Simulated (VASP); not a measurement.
# NaHF2: single point with LDA

The system is NaHF2.

```
Na H F
1.0
     1.72845    0.99792    4.63887
    -1.72845    0.99792    4.63887
     0.00000   -1.99584    4.63887
Na H F
1 1 2
Direct
  0.94990 0.94990 0.10021
  0.50000 0.50000 0.50000
  0.41000 0.41000 0.41000
  0.59000 0.59000 0.59000
```

This cell differs from its parent crystal: atom 1 (Na) moved by (+0.000, -0.300) A along x and y.

| Item | Value |
| --- | --- |
| Program | VASP 6.6.1 |
| Task | single point |
| Functional | LDA |
| Potentials or basis | VASP PAW LDA potentials, release 64 (Na_pv, H, F) |
| Cutoff | 520 eV |
| k mesh | 9 × 9 × 9 |
| Occupations | gaussian, width 0.05 eV |
| Spin | no spin polarisation |

| Property | Result |
| --- | --- |
| Pressure | -4.9 GPa |
| Largest force | 2.640 eV/Å |
| Band gap on the k mesh | 6.33 eV (least direct gap 6.56 eV) |

Forces in eV/Å, atoms in the order of the input:
```
Na   0.000  1.176  0.195
H    0.000 -0.043  0.002
F    0.000 -0.275  2.300
F    0.000 -0.858 -2.497
```

Stress tensor (GPa, compression positive):
```
 -0.42   0.00   0.00
  0.00   1.53   2.20
  0.00   2.20 -15.94
```

Levels at points of the mesh, in eV from the valence-band top:
```tsv
k point	band 7	band 8	band 9	band 10	band 11	band 12	band 13	band 14	band 15	band 16
(0.00, 0.00, 0.00)	-0.39	-0.37	-0.31	-0.27	-0.23	6.33	12.79	13.94	15.34	18.96
```

Wall time 2.4 min on 1 thread of AMD EPYC 9R45 96-Core Processor (Zen 5), with other jobs on the host, peak memory 0.27 GiB.

Caveat: the cell differs from its parent crystal (atom 1 (Na) moved by (+0.000, -0.300) A along x and y); the stress differs along the axes, from -16 to 2 GPa; forces of over 1 eV/Å act on the atoms, so gaps and moduli don't describe the material at rest. A k mesh can miss the band edges.
